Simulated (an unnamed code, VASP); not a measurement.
One calculation of Sn2As3, two programs

```
Sn As
1.0
     7.90281    0.00000    0.00000
     0.00000    7.90281    0.00000
     0.00000    0.00000    3.73571
Sn As
4 6
Direct
  0.33548 0.83548 0.00000
  0.16452 0.33548 0.00000
  0.66452 0.16452 0.00000
  0.83548 0.66452 0.00000
  0.00000 0.00000 0.00000
  0.50000 0.50000 0.00000
  0.14167 0.64167 0.50000
  0.35833 0.14167 0.50000
  0.85833 0.35833 0.50000
  0.64167 0.85833 0.50000
```

Alike in both runs: functional PBE; k mesh 2 × 2 × 6; occupations gaussian, width 0.1 eV; no spin polarisation.

The unnamed code relaxed the structure, and its values are those at the end. VASP's run is a single point on that final structure, the one shown.

|  | VASP | unnamed code |
| --- | --- | --- |
| version | VASP 6.6.1 | unnamed code |
| potentials or method | VASP PAW PBE potentials, release 64 (Sn_d, As) | scalar-relativistic, plane waves, PAW |
| plane-wave cutoff (eV) | 520 | 420 |
| valence electrons in the cell | 86 | 146 |

|  | VASP | unnamed code | unnamed code less VASP |
| --- | --- | --- | --- |
| gap on the k mesh at the Fermi level (eV) | none | none | - |
| pressure (GPa) | -0.2 | -0.2 | -0.03 |
| rms of the force components (eV/Å) | 0.010 | 0.009 | -0.0009 |

A gap of «none» marks a metal or a gap that the smearing closes. VASP's potentials hold 86 valence electrons a cell and the unnamed code's 146, so a difference there can come from the potentials and not from the codes.

The k mesh is coarse, so the values compare programs but aren't converged.

Cost of the runs:

- unnamed code: 82 s of wall time on 1 thread of an Arm Neoverse V1, started by `dft run input.yaml --threads 1 --pin off --max-ram 2560MiB --backend cpu --events-out ev --progress --plain --runs-dir out`.

Each time is that of a single run on a shared host, so it is rough. The unnamed code's time covers its whole relaxation, of 4 steps. The unnamed code was a development build.
